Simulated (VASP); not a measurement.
# Na2Ta2AlSi (P-3m1) in VASP: single point with PBE

Aim: the single point of Na2Ta2AlSi with PBE.

Everything below comes from runs of VASP 6.6.1. Logs are shortened: lines on timing, memory, paths and dates and some standing lists are left out, and cuts for length are marked.

## 1. The cell of the first run

The structure is trigonal, space group P-3m1 (No. 164). The conventional cell has a = 4.403 Å, b = 4.403 Å, c = 10.363 Å, α = 90.00°, β = 90.00°, γ = 120.00°. Na (site symmetry 3m) has 3 Si at 2.67 Å and 3 Ta at 3.03 Å and 3 Na at 3.04 Å within 3.5 Å. Within 3.3 Å of Ta (site symmetry 3m) lie 1 Si at 2.48 Å and 1 Al at 2.70 Å and 3 Na at 3.03 Å. Al (site symmetry -3m) has 2 Ta at 2.70 Å within 3.6 Å. Within 3.3 Å of Si (site symmetry -3m) lie 2 Ta at 2.48 Å and 6 Na at 2.67 Å.

The cell was generated, and may not be a known phase.

## 2. Single point, PBE

INCAR

```
SYSTEM = Na2Ta2AlSi
  ALGO = Normal
  EDIFF = 1E-6
  ENCUT = 500
  GGA = PE
  GGA_COMPAT = .FALSE.
  ISIF = 2
  ISMEAR = 0
  LASPH = .TRUE.
  LCHARG = .FALSE.
  LREAL = .FALSE.
  LWAVE = .FALSE.
  NBANDS = 30
  NELM = 120
  PREC = Accurate
  SIGMA = 0.2
```

KPOINTS

```
k-points
0
G
  5 5 2
  0 0 0
```

POSCAR

```
Na2Ta2AlSi
1.0
    4.4026797161     -0.0000000032      0.0000000000
   -2.2013398553      3.8128324805      0.0000000000
    0.0000000000      0.0000000000     10.3625533835
Na Ta Al Si
2 2 1 1
Direct
    0.3333333333      0.6666666667      0.4197204958
    0.6666666667      0.3333333333      0.5802795042
    0.0000000000      0.0000000000      0.2606428373
    0.0000000000      0.0000000000      0.7393571627
    0.0000000000      0.0000000000      0.0000000000
    0.0000000000      0.0000000000      0.5000000000
```

Potentials or basis: VASP PAW PBE potentials, release 64 (Na_pv, Ta_pv, Al, Si).

Launch:

```sh
cat potpaw_PBE.64/Na_pv/POTCAR potpaw_PBE.64/Ta_pv/POTCAR potpaw_PBE.64/Al/POTCAR potpaw_PBE.64/Si/POTCAR > POTCAR
mpirun -np 1 vasp_std > vasp.out
```

OUTCAR:

```text
SYSTEM = Na2Ta2AlSi
   EDIFF = 1E-6
   ENCUT = 500
   GGA = PE
   ISIF = 2
   ISMEAR = 0
   LASPH = .TRUE.
   LREAL = .FALSE.
   NELM = 120
   PREC = Accurate

 ion  position               nearest neighbor table
   1  0.333  0.667  0.420-   6 2.67   6 2.67   6 2.67   3 3.03   3 3.03   3 3.03
   2  0.667  0.333  0.580-   6 2.67   6 2.67   6 2.67   4 3.03   4 3.03   4 3.03
   3  0.000  0.000  0.261-   6 2.48   5 2.70   1 3.03   1 3.03   1 3.03
   4  0.000  0.000  0.739-   6 2.48   5 2.70   2 3.03   2 3.03   2 3.03
   5  0.000  0.000  0.000-   3 2.70   4 2.70
   6  0.000  0.000  0.500-   3 2.48   4 2.48   1 2.67   2 2.67   2 2.67   1 2.67   2 2.67   1 2.67

  LATTYP: Found a hexagonal cell.
 ALAT       =     4.4026797161
 C/A-ratio  =     2.3536923083

  Lattice vectors:

 A1 = (   4.4026797161,  -0.0000000032,   0.0000000000)
 A2 = (  -2.2013398553,   3.8128324805,   0.0000000000)
 A3 = (   0.0000000000,   0.0000000000,  10.3625533835)

Analysis of symmetry for initial positions (statically):
=====================================================================
 Subroutine PRICEL returns:
 Original cell was already a primitive cell.

 Routine SETGRP: Setting up the symmetry group for a
 hexagonal supercell.

 Subroutine GETGRP returns: Found 12 space group operations
 (whereof 12 operations were pure point group operations)
 out of a pool of 24 trial point group operations.

The static configuration has the point symmetry D_3d.

Analysis of symmetry for dynamics (positions and initial velocities):
=====================================================================
 Subroutine PRICEL returns:
 Original cell was already a primitive cell.

 Routine SETGRP: Setting up the symmetry group for a
 hexagonal supercell.

 Subroutine GETGRP returns: Found 12 space group operations
 (whereof 12 operations were pure point group operations)
 out of a pool of 24 trial point group operations.

The dynamic configuration has the point symmetry D_3d.

 Subroutine INISYM returns: Found 12 space group operations
 (whereof 12 operations are pure point group operations),
 and found     1 'primitive' translations

----------------------------------------------------------------------------------------

                                     Primitive cell

  volume of cell :     173.9529

  direct lattice vectors                    reciprocal lattice vectors
     4.402679716 -0.000000003  0.000000000     0.227134397  0.131136105  0.000000000
    -2.201339855  3.812832481  0.000000000     0.000000000  0.262272210  0.000000000
     0.000000000  0.000000000 10.362553383     0.000000000  0.000000000  0.096501312

  length of vectors
     4.402679716  4.402679716 10.362553383     0.262272210  0.262272210  0.096501312

  position of ions in fractional coordinates (direct lattice)
     0.333333333  0.666666667  0.419720496
     0.666666667  0.333333333  0.580279504
     0.000000000  0.000000000  0.260642837
     0.000000000  0.000000000  0.739357163
     0.000000000  0.000000000  0.000000000
     0.000000000  0.000000000  0.500000000

  ion indices of the primitive-cell ions
   primitive index   ion index
                 1           1
                 2           2
                 3           3
                 4           4
                 5           5
                 6           6

----------------------------------------------------------------------------------------

 KPOINTS: k-points

Automatic generation of k-mesh.
 Grid dimensions read from file:
 generate k-points for:    5    5    2

 Generating k-lattice:

  Cartesian coordinates                     Fractional coordinates (reciprocal lattice)
     0.045426879  0.026227221  0.000000000     0.200000000 -0.000000000  0.000000000
     0.000000000  0.052454442  0.000000000     0.000000000  0.200000000  0.000000000
     0.000000000  0.000000000  0.048250656     0.000000000  0.000000000  0.500000000

  Length of vectors
     0.052454442  0.052454442  0.048250656

  Shift w.r.t. Gamma in fractional coordinates (k-lattice)
     0.000000000  0.000000000  0.000000000

 Subroutine IBZKPT returns following result:
 ===========================================

 Found     10 irreducible k-points:

 Following reciprocal coordinates:
            Coordinates               Weight
  0.000000  0.000000  0.000000      1.000000
  0.200000  0.000000  0.000000      6.000000
  0.400000  0.000000  0.000000      6.000000
  0.200000  0.200000  0.000000      6.000000
  0.400000  0.200000  0.000000      6.000000
  0.000000  0.000000  0.500000      1.000000
  0.200000  0.000000  0.500000      6.000000
  0.400000  0.000000  0.500000      6.000000
  0.200000  0.200000  0.500000      6.000000
  0.400000  0.200000  0.500000      6.000000
   k-points           NKPTS =     10   k-points in BZ     NKDIM =     10   number of bands    NBANDS=     30
   number of dos      NEDOS =    301   number of ions     NIONS =      6
   total plane-waves  NPLWV =  81920
   dimension x,y,z NGX =    32 NGY =   32 NGZ =   80
   dimension x,y,z NGXF=    64 NGYF=   64 NGZF=  160
   ions per type =               2   2   1   1
   NGX,Y,Z   is equivalent  to a cutoff of  12.08, 12.08, 12.83 a.u.
   NGXF,Y,Z  is equivalent  to a cutoff of  24.17, 24.17, 25.67 a.u.
 SYSTEM =  Na2Ta2AlSi
   PREC   = accura    normal or accurate (medium, high low for compatibility)
   ISTART =      0    job   : 0-new  1-cont  2-samecut
   ICHARG =      2    charge: 1-file 2-atom 10-const
   ISPIN  =      1    spin polarized calculation?
   LNONCOLLINEAR =      F non collinear calculations
   LSORBIT =      F    spin-orbit coupling
   LASPH  =      T    aspherical Exc in radial PAW
   ENCUT  =  500.0 eV  36.75 Ry    6.06 a.u.   8.03  8.03 18.89*2*pi/ulx,y,z
   NELM   =    120;   NELMIN=  2; NELMDL= -5     # of ELM steps
   EDIFF  = 0.1E-05   stopping-criterion for ELM
   LREAL  =      F    real-space projection
   EDIFFG = 0.1E-04   stopping-criterion for IOM
   NSW    =      0    number of steps for IOM
   IBRION =     -1    ionic relax: 0-MD 1-quasi-New 2-CG
   NFREE  =      0    steps in history (QN), initial steepest desc. (CG)
   ISIF   =      2    stress and relaxation
   ISYM   =      2    0-nonsym 1-usesym 2-fastsym
   POTIM  = 0.5000    time-step for ionic-motion
   TEBEG  =    0.0;   TEEND  =   0.0 temperature during run
   PSTRESS=    0.0 pullay stress
   NELECT =      43.0000    total number of electrons
   NUPDOWN=      -1.0000    fix difference up-down
   EMIN   =  10.00;   EMAX   =-10.00  energy-range for DOS
   EFERMI =   0.00;   METHOD = LEGACY
   ISMEAR =     0;   SIGMA  =   0.20  broadening in eV -4-tet -1-fermi 0-gaus
   EFERMI_NEDOS =   21; number of points for ismear=-14 and -15
   IALGO  =     38    algorithm
   IMIX   =      4    mixing-type and parameters
     AMIX     =   0.40;   BMIX     =  1.00
     AMIX_MAG =   1.60;   BMIX_MAG =  1.00
  volume/ion in A,a.u.               =      28.99       195.65
  Fermi-wavevector in a.u.,A,eV,Ry     =   1.027434  1.941568 14.362581  1.055620
  Thomas-Fermi vector in A             =   2.161378
   LORBIT       =      0    0 simple, 1 ext, 2 COOP (PROOUT), +10 PAW based schemes
   GGA     = PE    functional components
   LHFCALC =     F    Hartree Fock is set to
   AEXX    =    0.0000 exact exchange contribution
   IVDW    =     0    specifies the selected vdW correction
   LEPSILON=     F    determine dielectric tensor
   LRPA    =     F    only Hartree local field effects (RPA)
 non-spin polarized calculation
 Gauss-broadening in eV      SIGMA  =   0.20
  energy-cutoff  :      500.00
  volume of cell :      173.95
 maximum number of plane-waves:      4432
   NGX = 17   NGY = 17   NGZ = 37

 number of electron      43.0000002 magnetization

 Free energy of the ion-electron system (eV)
  ---------------------------------------------------
  ext. energy  EPLUGINS =         0.00000000
  ---------------------------------------------------
  free energy    TOTEN  =       -24.44028453 eV

  energy without entropy =      -24.25236169  energy(sigma->0) =      -24.34632311

 E-fermi :   1.5754     XC(G=0):  -8.4113

 val. band max:        1.5352968010   @ k =   0.2000   0.2000   0.5000
 cond. band min:       1.5968761954   @ k =   0.2000   0.0000   0.0000
 fundamental gap:      0.0615793944
 Fermi energy:         1.5754010075

 k-point     1 :       0.0000    0.0000    0.0000
  band No.  band energies     occupation
      1     -33.5852      2.00000
      2     -33.5852      2.00000
      3     -33.5852      2.00000
      4     -33.5852      2.00000
      5     -33.1413      2.00000
      6     -33.1383      2.00000
[... 22 lines left out ...]
     29       4.0976      0.00000
     30       6.6578      0.00000

 k-point     2 :       0.2000    0.0000    0.0000
  band No.  band energies     occupation
      1     -33.5878      2.00000
      2     -33.5877      2.00000
      3     -33.5859      2.00000
      4     -33.5859      2.00000
      5     -33.1411      2.00000
      6     -33.1381      2.00000
[... 22 lines left out ...]
     29       4.5443      0.00000
     30       5.3933      0.00000

 k-point     3 :       0.4000    0.0000    0.0000
  band No.  band energies     occupation
      1     -33.5919      2.00000
      2     -33.5919      2.00000
      3     -33.5871      2.00000
      4     -33.5870      2.00000
      5     -33.1408      2.00000
      6     -33.1377      2.00000
[... 22 lines left out ...]
     29       3.6493      0.00000
     30       4.6123      0.00000

 k-point     4 :       0.2000    0.2000    0.0000
  band No.  band energies     occupation
      1     -33.5905      2.00000
      2     -33.5904      2.00000
      3     -33.5875      2.00000
      4     -33.5875      2.00000
      5     -33.1409      2.00000
      6     -33.1378      2.00000
[... 154 lines left out ...]
     29       3.8102      0.00000
     30       4.7088      0.00000

 k-point     9 :       0.2000    0.2000    0.5000
  band No.  band energies     occupation
      1     -33.5905      2.00000
      2     -33.5904      2.00000
      3     -33.5875      2.00000
      4     -33.5875      2.00000
      5     -33.1402      2.00000
      6     -33.1385      2.00000
[... 22 lines left out ...]
     29       3.7245      0.00000
     30       4.3750      0.00000

 k-point    10 :       0.4000    0.2000    0.5000
  band No.  band energies     occupation
      1     -33.5918      2.00000
      2     -33.5917      2.00000
      3     -33.5888      2.00000
      4     -33.5888      2.00000
      5     -33.1400      2.00000
      6     -33.1383      2.00000
[... 22 lines left out ...]
     29       3.4627      0.00000
     30       3.8066      0.00000

------------------------ aborting loop because EDIFF is reached ----------------------------------------

  FORCE on cell =-STRESS in cart. coord.  units (eV):
  Direction    XX          YY          ZZ          XY          YZ          ZX
  --------------------------------------------------------------------------------------
  -------------------------------------------------------------------------------------
  Total        0.2859464      0.2859464      0.4435068     -0.0000000      0.0000000      0.0000000
  in kB        2.6336834      2.6336834      4.0848799     -0.0000000      0.0000000      0.0000000
  external PRESSURE =       3.1174156 kB  Pullay stress =       0.0000000 kB

 VOLUME and BASIS-vectors are now :
 -----------------------------------------------------------------------------
  energy-cutoff  :      500.00
  volume of cell :      173.95
      direct lattice vectors                 reciprocal lattice vectors
     4.402679716 -0.000000003  0.000000000     0.227134397  0.131136105  0.000000000
    -2.201339855  3.812832481  0.000000000     0.000000000  0.262272210  0.000000000
     0.000000000  0.000000000 10.362553383     0.000000000  0.000000000  0.096501312

 POSITION                                       TOTAL-FORCE (eV/Angst)
 -----------------------------------------------------------------------------------
      0.00000      2.54189      4.34938        -0.000000     -0.000000      0.000088
      2.20134      1.27094      6.01318         0.000000      0.000000     -0.000088
      0.00000      0.00000      2.70093        -0.000000     -0.000000     -0.059919
      0.00000      0.00000      7.66163         0.000000     -0.000000      0.059919
      0.00000      0.00000      0.00000         0.000000     -0.000000      0.000000
      0.00000      0.00000      5.18128         0.000000     -0.000000      0.000000
 -----------------------------------------------------------------------------------
    total drift:                               -0.000000      0.000000      0.000000

  FREE ENERGIE OF THE ION-ELECTRON SYSTEM (eV)
  ---------------------------------------------------
  free  energy   TOTEN  =       -24.4402845263 eV

  energy  without entropy=      -24.2523616891  energy(sigma->0) =      -24.34632311
```

Run time: 41 s. Hardware: 1 thread of Intel Xeon 8481C, shared host; peak memory 0.3 GiB.

Results:

```
Free energy            : -24.4403 eV
Pressure               : 0.3 GPa
Largest force          : 0.060 eV/Å
Band gap on the k mesh : zero (an odd number of electrons rules out a gap without spin polarisation)
```

Forces in eV/Å, atoms in the order of the input:
```
Na   0.000  0.000  0.000
Na   0.000  0.000  0.000
Ta   0.000  0.000 -0.060
Ta   0.000  0.000  0.060
Al   0.000  0.000  0.000
Si   0.000  0.000  0.000
```

Levels at points of the mesh, in eV from the Fermi level:
| k point | band 17 | band 18 | band 19 | band 20 | band 21 | band 22 | band 23 | band 24 | band 25 | band 26 |
| --- | --- | --- | --- | --- | --- | --- | --- | --- | --- | --- |
| (0.00, 0.00, 0.00) | -1.31 | -0.77 | -0.77 | -0.09 | 0.26 | 0.26 | 0.32 | 0.32 | 0.55 | 0.55 |
| (0.00, 0.00, 0.50) | -1.34 | -0.89 | -0.72 | -0.72 | 0.26 | 0.26 | 0.31 | 0.31 | 0.37 | 0.37 |

Caveat: spin-orbit coupling is left out, which moves the levels of the heavy elements.

The gap in the log of VASP goes by the Fermi energy; the results here count the filled bands.